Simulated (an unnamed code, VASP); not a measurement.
## In3TeMo3: VASP beside the unnamed code

```
In Te Mo
1.0
     5.48227    0.00000    0.00000
     0.00000    5.48227    0.00000
     0.00000    0.00000    5.48227
In Te Mo
3 1 3
Direct
  0.00000 0.50000 0.50000
  0.50000 0.00000 0.50000
  0.50000 0.50000 0.00000
  0.00000 0.00000 0.00000
  0.50000 0.00000 0.00000
  0.00000 0.50000 0.00000
  0.00000 0.00000 0.50000
```

Alike in both runs: functional PBE; k mesh 3 × 3 × 3; occupations gaussian, width 0.2 eV; no spin polarisation.

The unnamed code relaxed the structure, and its values are those at the end. VASP's run is a single point on that final structure, the one shown.

|  | VASP | unnamed code |
| --- | --- | --- |
| version | VASP 6.6.1 | unnamed code |
| potentials or method | VASP PAW PBE potentials, release 64 (In_d, Te, Mo_sv) | scalar-relativistic, plane waves, PAW |
| plane-wave cutoff (eV) | 500 | 420 |
| valence electrons in the cell | 87 | 97 |

|  | VASP | unnamed code | unnamed code less VASP |
| --- | --- | --- | --- |
| gap on the k mesh at the Fermi level (eV) | none | none | - |
| pressure (GPa) | -0.4 | -0.4 | -0.05 |

A gap of «none» marks a metal or a gap that the smearing closes. VASP's potentials hold 87 valence electrons a cell and the unnamed code's 97, so a difference there can come from the potentials and not from the codes.

The k mesh is coarse, so the values compare programs but aren't converged. Neither program's run includes spin-orbit coupling.

How long it took:

|  | VASP | unnamed code |
| --- | --- | --- |
| wall time | not given | 14 s |
| run on | 1 core | 1 thread |
| processor | Intel Xeon 8259CL | Arm Neoverse V2 |
| launch command | `mpirun -np 1 vasp_std > vasp.out` | `dft run input.yaml --threads 1 --pin off --max-ram 2560MiB --backend cpu --events-out ev --progress --plain --runs-dir out` |

Each time is that of a single run on a host shared with other jobs, which can slow it. The unnamed code's time covers its whole relaxation, of 4 steps. The unnamed code was a development build. These times show the scale of the cost.
